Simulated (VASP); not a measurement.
Input of a VASP 6.6.1 run:

The input INCAR:

```
  PREC = Accurate
  ENCUT = 400
  EDIFF = 1E-6
  ISMEAR = 0
  SIGMA = 0.1
  LREAL = F
  LASPH = T
  NELM = 120
  ALGO = Normal
  ISIF = 2
  LWAVE = F
  LCHARG = F
  GGA = PE
  NBANDS = 30
  GGA_COMPAT = F
```

KPOINTS

```
Automatic mesh
0
Gamma
  3 3 2
```

The input POSCAR:

```
Na3CdP2
1.0
    2.0559140000      3.6305470000      0.1144750000
   -2.2451580000      3.7398070000      0.0134310000
   -2.0220960000      1.3999410000      6.6961310000
Cd Na P
1 3 2
Direct
    0.9751334958      0.0279177103     -0.0007734869
    0.3886287923      0.2209645989      0.2138582629
    0.2056000877      0.5671770559      0.6625511321
    0.7738207851      0.4474531087      0.3699127336
    0.1392389494      0.7707356287      0.3413957808
    0.8974172104      0.1816351597      0.7013425548
```

Potentials or basis: VASP PAW PBE potentials, release 64 (Cd, Na_pv, P).

Command:

```sh
$ cat potpaw_PBE.64/Cd/POTCAR potpaw_PBE.64/Na_pv/POTCAR potpaw_PBE.64/P/POTCAR > POTCAR
$ mpirun -np 1 vasp_std > vasp.out
```

(1) What does it give for the pressure?

(2) Predict the band gap on the k mesh.

(3) Predict the largest force.

Results:

(1) 36.7 GPa.

(2) zero (an odd number of electrons rules out a gap without spin polarisation).

(3) 5.831 eV/Å.

Caveat: the k points lie up to 0.58 Å⁻¹ apart, too coarse for converged energies and pressures of a metal; forces of over 1 eV/Å act on the atoms, so gaps and moduli don't describe the material at rest.

Time and hardware: the PBE single point behind this (6 atoms in its input) took 34 s of wall time on one MPI rank of Intel Xeon 8259CL. The host was shared with other jobs, which can slow a run.
